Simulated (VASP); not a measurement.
# LiTi8O16 (a cell with a defect) in VASP: further runs, part 2 of 2

VASP 6.6.1. The steps go on from the part before.

## 4. Relaxation of the atoms, PBE

INCAR reads:

```
PREC = Accurate ; ENCUT = 520
EDIFF = 1E-7 ; ISMEAR = -1
SIGMA = 0.01 ; LREAL = Auto
LASPH = True ; NELM = 60
ALGO = Normal ; ISIF = 2
LWAVE = False ; LCHARG = False
GGA = PE ; IBRION = 2
NSW = 90 ; EDIFFG = -0.02
NELECT = 194.0
```

KPOINTS reads:

```
Automatic mesh
0
Gamma
  1 1 1
```

POSCAR reads:

```
LiTi8O16
1.0
    0.0000000000     -7.5970067500      0.0000000000
    7.5970067500      0.0000000000      0.0000000000
   -1.8992516900      1.8992516900      4.8515712600
Ti O Li
8 16 1
Direct
    0.0000000000      0.0000000000      0.0000000000
    0.3750000000      0.1250000000      0.5000000000
    0.0000000000      0.5000000000      0.0000000000
    0.3750000000      0.6250000000      0.5000000000
    0.5000000000      0.0000000000      0.0000000000
    0.8750000000      0.1250000000      0.5000000000
    0.5000000000      0.5000000000      0.0000000000
    0.8750000000      0.6250000000      0.5000000000
    0.4782044900      0.2282044900      0.9128179700
    0.1032044900      0.1032044900      0.4128179700
    0.2717955100      0.0217955100      0.0871820300
    0.3967955100      0.3967955100      0.5871820300
    0.4782044900      0.7282044900      0.9128179700
    0.1032044900      0.6032044900      0.4128179700
    0.2717955100      0.5217955100      0.0871820300
    0.3967955100      0.8967955100      0.5871820300
    0.9782044900      0.2282044900      0.9128179700
    0.6032044900      0.1032044900      0.4128179700
    0.7717955100      0.0217955100      0.0871820300
    0.8967955100      0.3967955100      0.5871820300
    0.9782044900      0.7282044900      0.9128179700
    0.6032044900      0.6032044900      0.4128179700
    0.7717955100      0.5217955100      0.0871820300
    0.8967955100      0.8967955100      0.5871820300
    0.2047670000      0.2548600000      0.8190670000
```

Launch:

```bash
$ cat potpaw_PBE.64/Ti_sv/POTCAR potpaw_PBE.64/O/POTCAR potpaw_PBE.64/Li_sv/POTCAR > POTCAR
$ mpirun -np 1 vasp_gam > vasp.out
```

Run time: 43 min. Hardware: 1 thread of Intel Xeon Platinum 8259CL at 2.50GHz (Skylake/Cascade Lake), shared host; peak memory 0.41 GiB.

It converged, with:

| Quantity | Value |
| --- | --- |
| Free energy | -225.5282 eV |
| Energy gained by relaxing | 42.4 meV/atom |
| Ionic steps | 46 |
| Largest force after relaxing | 0.019 eV/Å |

Forces on the atoms (eV/Å):
```
Ti  -0.006  0.009  0.005
Ti   0.002 -0.003 -0.012
Ti   0.000 -0.015 -0.007
Ti  -0.007 -0.006 -0.006
Ti  -0.006  0.002  0.007
Ti  -0.011  0.002 -0.003
Ti   0.003  0.011 -0.014
Ti   0.008 -0.007  0.001
O   -0.002 -0.013  0.002
O    0.000  0.007  0.001
O    0.004 -0.002 -0.001
O    0.005  0.000  0.000
O    0.001 -0.005  0.005
O    0.004  0.008  0.002
O    0.000  0.006 -0.001
O   -0.002  0.004  0.004
O    0.002 -0.001  0.000
O   -0.006 -0.009  0.004
O   -0.001  0.007  0.000
O    0.004 -0.003  0.003
O    0.004  0.003  0.009
O    0.001  0.007  0.003
O   -0.007 -0.007 -0.006
O    0.004 -0.001 -0.006
Li   0.003  0.004  0.010
```

Step by step:
```
step  energy change (eV)  largest force (eV/Å)  pressure (GPa)
   1              0.0000                2.4433           -3.84
   3             -0.4117                0.7172           -3.64
   5             -0.5397                0.6032           -3.31
   7             -0.6646                0.5196           -3.18
   9             -0.8043                0.5355           -3.48
  11             -0.8900                0.4643           -3.75
  13             -0.9507                0.3701           -3.96
  15             -0.9794                0.3521           -4.04
  17             -1.0031                0.1789           -4.09
  19             -1.0146                0.1663           -4.12
  21             -1.0242                0.2174           -4.13
  23             -1.0333                0.1703           -4.09
  25             -1.0400                0.1214           -4.04
  27             -1.0464                0.1327           -4.02
  29             -1.0507                0.0889           -4.05
  31             -1.0533                0.0994           -4.08
  33             -1.0554                0.0661           -4.07
  35             -1.0568                0.0650           -4.04
  37             -1.0582                0.0524           -4.00
  39             -1.0593                0.0470           -4.01
  41             -1.0600                0.0444           -4.02
  43             -1.0604                0.0303           -4.02
  45             -1.0607                0.0253           -4.00
  46             -1.0608                0.0186           -4.00
```

Final structure:
```xyz
25
Lattice="0.0000 -7.5970 0.0000 7.5970 0.0000 0.0000 -1.8993 1.8993 4.8516" Properties=species:S:1:pos:R:3 pbc="T T T"
Ti    5.6834   -5.6380    4.8060
Ti   -0.0201   -1.9294    2.3882
Ti    1.9766   -5.6432    4.8227
Ti    3.7972   -1.9176    2.3574
Ti    5.6851   -1.9387    4.8153
Ti   -0.0150   -5.7015    2.4231
Ti    1.9852   -1.9363    4.8342
Ti    3.7764   -5.7202    2.3916
O     0.0060   -1.8893    4.3928
O     0.0673    0.0226    1.9810
O     0.0272   -1.9089    0.3852
O     1.9389   -1.8540    2.8084
O     3.8069   -1.9449    4.3778
O     3.9762    0.0222    1.9441
O     3.6674   -1.9096    0.3852
O     5.7251   -1.8642    2.8271
O     0.0051   -5.8321    4.3990
O     0.0660   -3.7886    1.9498
O    -0.0498   -5.7089    0.4062
O     1.9352   -5.5372    2.8415
O     3.8071   -5.8597    4.3923
O     3.9618   -3.7905    1.9428
O     3.6565   -5.7038    0.3908
O     5.7209   -5.5499    2.8441
Li   -0.0300   -0.0452    4.7892
```

Levels at points of the mesh, in eV from the Fermi level:
```csv
k point,band 94,band 95,band 96,band 97,band 98,band 99,band 100,band 101
"(0.00, 0.00, 0.00)",-0.82,-0.77,-0.60,-0.27,2.17,2.54,2.80,2.84
```

Caveat: the k points lie up to 1.28 Å⁻¹ apart, too coarse for converged energies, forces and pressures; the cell carries a net charge on a neutralising background, which shifts energy and pressure; the cell is charged against a uniform background, so pressure and absolute levels hang on convention; the cutoff is under 1.25 times the usual one of these potentials, so pressure, stress and relaxed cells hold a basis-set (Pulay) error.

## 5. Relaxation of the atoms, PBE

INCAR reads:

```
PREC = Accurate
ENCUT = 520
EDIFF = 1E-6
ISMEAR = -1
SIGMA = 0.01
LREAL = Auto
LASPH = T
NELM = 80
ALGO = Normal
ISIF = 2
LWAVE = F
LCHARG = F
GGA = PE
IBRION = 2
NSW = 90
EDIFFG = -0.02
NELECT = 194.0
```

KPOINTS is that of step 4.

POSCAR reads:

```
LiTi8O16
1.0
    0.0000000000     -7.5970067500      0.0000000000
    7.5970067500      0.0000000000      0.0000000000
   -1.8992516900      1.8992516900      4.8515712600
Ti O Li
8 16 1
Direct
   -0.0094900400     -0.0031569600     -0.0017260200
    0.3750000000      0.1250000000      0.5000000000
    0.0000000000      0.5000000000      0.0000000000
    0.3761324800      0.6228340200      0.4937819600
    0.5044496200     -0.0023972500      0.0008265300
    0.8750000000      0.1250000000      0.5000000000
    0.5000000000      0.5000000000      0.0000000000
    0.8784866700      0.6218423000      0.5006780000
    0.4782044900      0.2282044900      0.9128179700
    0.1032044900      0.1032044900      0.4128179700
    0.2728498700      0.0252438600      0.0883050200
    0.3967955100      0.3967955100      0.5871820300
    0.4845148000      0.7279673200      0.9101849700
    0.0984374200      0.6244683600      0.4082738300
    0.2717955100      0.5217955100      0.0871820300
    0.3919717000      0.9007594300      0.5913232600
    0.9782044900      0.2282044900      0.9128179700
    0.6006233400      0.1094029900      0.4103434500
    0.7735706700      0.0176386700      0.0915429100
    0.8967955100      0.3967955100      0.5871820300
    0.9984645700      0.7290138700      0.9132484500
    0.6002357000      0.6224645100      0.4076116000
    0.7725079300      0.5026265400      0.0882933900
    0.8785325600      0.9010045600      0.5938915000
    0.1702340000      0.3701400000      0.6809330000
```

Launch:

```bash
$ cat potpaw_PBE.64/Ti_sv/POTCAR potpaw_PBE.64/O/POTCAR potpaw_PBE.64/Li_sv/POTCAR > POTCAR
$ mpirun -np 1 vasp_gam > vasp.out
```

It took 48 min on 1 thread of Intel Xeon Platinum 8259CL at 2.50GHz (Skylake/Cascade Lake), shared host; peak memory 0.41 GiB.

Results (log left out):

| Property | Result |
| --- | --- |
| Free energy | -225.5286 eV |
| Energy gained by relaxing | 51.0 meV/atom |
| Ionic steps | 54 |
| Largest force after relaxing | 0.020 eV/Å |

Forces in eV/Å, atoms in the order of the input:
```
Ti  -0.007  0.004 -0.002
Ti  -0.002  0.000  0.015
Ti  -0.004 -0.008 -0.008
Ti   0.000 -0.014 -0.003
Ti   0.003 -0.009  0.004
Ti   0.001  0.008 -0.008
Ti  -0.006  0.007  0.016
Ti   0.005  0.010 -0.003
O    0.001 -0.003  0.005
O   -0.005  0.008 -0.011
O   -0.004  0.006 -0.003
O    0.009  0.000 -0.002
O    0.008 -0.002  0.002
O   -0.005 -0.002  0.006
O    0.003  0.002 -0.001
O   -0.001  0.000  0.000
O    0.001  0.000 -0.001
O   -0.003 -0.001  0.003
O    0.000 -0.004  0.001
O    0.007 -0.002 -0.006
O    0.009 -0.008  0.016
O   -0.002  0.000 -0.005
O   -0.005 -0.003 -0.004
O   -0.004  0.009 -0.002
Li   0.002  0.001 -0.011
```

The path:
```
step  energy change (eV)  largest force (eV/Å)  pressure (GPa)
   1              0.0000                2.5740           -3.69
   3             -0.6038                0.7811           -3.70
   5             -0.7618                0.7725           -3.76
   7             -0.9172                0.5990           -3.60
   9             -0.9961                0.5766           -3.67
  11             -1.0527                0.4540           -3.84
  13             -1.0883                0.3075           -3.99
  15             -1.1165                0.2703           -4.20
  17             -1.1403                0.2723           -4.28
  19             -1.1589                0.2470           -4.20
  21             -1.1818                0.2538           -4.12
  23             -1.1961                0.2497           -4.21
  25             -1.2155                0.2635           -4.21
  27             -1.2303                0.1717           -4.14
  29             -1.2406                0.1714           -4.06
  31             -1.2490                0.1883           -4.06
  33             -1.2560                0.1356           -4.06
  35             -1.2608                0.0992           -4.04
  37             -1.2653                0.0903           -4.04
  39             -1.2679                0.0905           -4.04
  41             -1.2698                0.0751           -4.05
  43             -1.2709                0.0602           -4.03
  45             -1.2721                0.0625           -4.01
  47             -1.2730                0.0432           -4.01
  49             -1.2736                0.0340           -4.01
  51             -1.2739                0.0341           -4.02
  53             -1.2741                0.0217           -4.00
  54             -1.2743                0.0196           -3.99
```

Final structure:
```yaml
crystal:
  lattice:
    - [0.00000, -7.59701, 0.00000]
    - [7.59701, 0.00000, 0.00000]
    - [-1.89925, 1.89925, 4.85157]
  atoms:
    - { symbol: Ti, position: [0.00062, 0.00443, 0.01403] }
    - { symbol: Ti, position: [0.38334, 0.11714, 0.50568] }
    - { symbol: Ti, position: [0.99774, 0.50543, 0.00805] }
    - { symbol: Ti, position: [0.38527, 0.63053, 0.50918] }
    - { symbol: Ti, position: [0.49842, 0.00541, 0.00711] }
    - { symbol: Ti, position: [0.87114, 0.11615, 0.50387] }
    - { symbol: Ti, position: [0.49942, 0.50283, 0.99999] }
    - { symbol: Ti, position: [0.87157, 0.62990, 0.50735] }
    - { symbol: O, position: [0.49924, 0.22443, 0.91389] }
    - { symbol: O, position: [0.10388, 0.12381, 0.42055] }
    - { symbol: O, position: [0.27752, 0.00196, 0.09901] }
    - { symbol: O, position: [0.38088, 0.39859, 0.59309] }
    - { symbol: O, position: [0.49736, 0.72624, 0.91358] }
    - { symbol: O, position: [0.10376, 0.60277, 0.42031] }
    - { symbol: O, position: [0.27587, 0.51436, 0.09147] }
    - { symbol: O, position: [0.37714, 0.89834, 0.59432] }
    - { symbol: O, position: [0.98499, 0.22611, 0.92115] }
    - { symbol: O, position: [0.60389, 0.12470, 0.41927] }
    - { symbol: O, position: [0.77585, 0.00398, 0.09957] }
    - { symbol: O, position: [0.90024, 0.39889, 0.59456] }
    - { symbol: O, position: [0.98280, 0.72652, 0.91690] }
    - { symbol: O, position: [0.60267, 0.61283, 0.41631] }
    - { symbol: O, position: [0.77546, 0.51664, 0.09797] }
    - { symbol: O, position: [0.89495, 0.89954, 0.59763] }
    - { symbol: Li, position: [0.12248, 0.38332, 0.51268] }
```

Levels at points of the mesh, in eV from the Fermi level:
```csv
k point,band 95,band 96,band 97,band 98,band 99,band 100
"(0.00, 0.00, 0.00)",-0.77,-0.60,-0.27,2.17,2.54,2.80
```

Caveat: the k points lie up to 1.28 Å⁻¹ apart, too coarse for converged energies, forces and pressures; the cell carries a net charge on a neutralising background, which shifts energy and pressure; the cell is charged against a uniform background, so pressure and absolute levels hang on convention; the cutoff is under 1.25 times the usual one of these potentials, so pressure, stress and relaxed cells hold a basis-set (Pulay) error.
